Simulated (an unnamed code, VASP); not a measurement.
**Al2O3 in VASP and in the unnamed code**

INCAR

```
  PREC = Accurate
  ENCUT = 520
  EDIFF = 1E-7
  ISMEAR = 0
  SIGMA = 0.05
  LREAL = F
  LASPH = T
  NELM = 80
  ALGO = Normal
  ISIF = 2
  LWAVE = F
  LCHARG = F
  GGA = PS
  NBANDS = 35
```

File KPOINTS:

```
regular mesh
0
Gamma
  6 6 6
```

File POSCAR:

```
Al2O3
1.0
    2.2459200283      1.2966825329      4.8983515818
   -2.2459200283      1.2966825329      4.8983515818
    0.0000000000     -2.5933650659      4.8983515818
Al O
4 6
Direct
    0.8635618459      0.8635618459      0.8635618459
    0.6364381541      0.6364381541      0.6364381541
    0.1364381541      0.1364381541      0.1364381541
    0.3635618459      0.3635618459      0.3635618459
    0.0558571577      0.4441428423      0.7500000000
    0.7500000000      0.0558571577      0.4441428423
    0.4441428423      0.7500000000      0.0558571577
    0.9441428423      0.5558571577      0.2500000000
    0.2500000000      0.9441428423      0.5558571577
    0.5558571577      0.2500000000      0.9441428423
```

Input for the unnamed code:

```yaml
crystal:
  lattice:
    - [2.2459200283, 1.2966825329, 4.8983515818]
    - [-2.2459200283, 1.2966825329, 4.8983515818]
    - [0.0, -2.5933650659, 4.8983515818]
  atoms:
    - { symbol: Al, position: [0.8635618459, 0.8635618459, 0.8635618459] }
    - { symbol: Al, position: [0.6364381541, 0.6364381541, 0.6364381541] }
    - { symbol: Al, position: [0.1364381541, 0.1364381541, 0.1364381541] }
    - { symbol: Al, position: [0.3635618459, 0.3635618459, 0.3635618459] }
    - { symbol: O, position: [0.0558571577, 0.4441428423, 0.75] }
    - { symbol: O, position: [0.75, 0.0558571577, 0.4441428423] }
    - { symbol: O, position: [0.4441428423, 0.75, 0.0558571577] }
    - { symbol: O, position: [0.9441428423, 0.5558571577, 0.25] }
    - { symbol: O, position: [0.25, 0.9441428423, 0.5558571577] }
    - { symbol: O, position: [0.5558571577, 0.25, 0.9441428423] }
basis:
  ecutwfc: 520.0
kpoints:
  mp_grid: { grid: [6, 6, 6] }
hamiltonian:
  xc: pbesol
  pseudopotentials: { kind: paw, paw: { folder: soft_1 } }
scf:
  occupations: { method: gaussian, width: 0.05 }
output:
  forces: true
  stress: true
  eigenvalues: true
  write_density: true
  write_potential: true
  elf: true
  volumetric_format: npy
```

Alike in both runs: task single point; functional PBEsol; k mesh 6 × 6 × 6; occupations gaussian, width 0.05 eV; no spin polarisation.

|  | VASP | unnamed code |
| --- | --- | --- |
| version | VASP 6.6.1 | unnamed code |
| potentials or method | VASP PAW PBE potentials, release 64 (Al, O) | scalar-relativistic, plane waves, PAW |
| plane-wave cutoff (eV) | 520 | 520 |
| valence electrons in the cell | 48 | 48 |

```csv
,VASP,unnamed code,unnamed code less VASP
gap on the k mesh at the Fermi level (eV),4.53,4.52,-0.005
least direct gap on the mesh (eV),4.53,4.52,-0.005
pressure (GPa),15.8,15.5,-0.36
"traceless stress, the component that is largest in VASP (GPa)",-52.12,-51.67,+0.453
rms of the force components (eV/Å),0.878,0.852,-0.0258
```

VASP's potentials were made for PBE, not for PBEsol, and the unnamed code warns of the same on its side. Atom by atom the forces differ by 0.029 eV/Å (rms over components). The functional is the same, so the differences come from potentials, cutoffs and numerics.

How long it took:

|  | VASP | unnamed code |
| --- | --- | --- |
| wall time | not given | 9.2 s |
| run on | 1 core | 2 threads |
| processor | AMD EPYC 9R45 (Zen 5) | Arm Neoverse N1 |
| launch command | `mpirun -np 1 vasp_std > vasp.out` | `dft run input.yaml --threads 2 --pin off --max-ram 4096MiB --backend cpu --events-out ev --progress --plain --runs-dir out` |

Each time is that of a single run on a shared host, so it is rough. A time includes anything else that the run computed. The unnamed code was a development build.
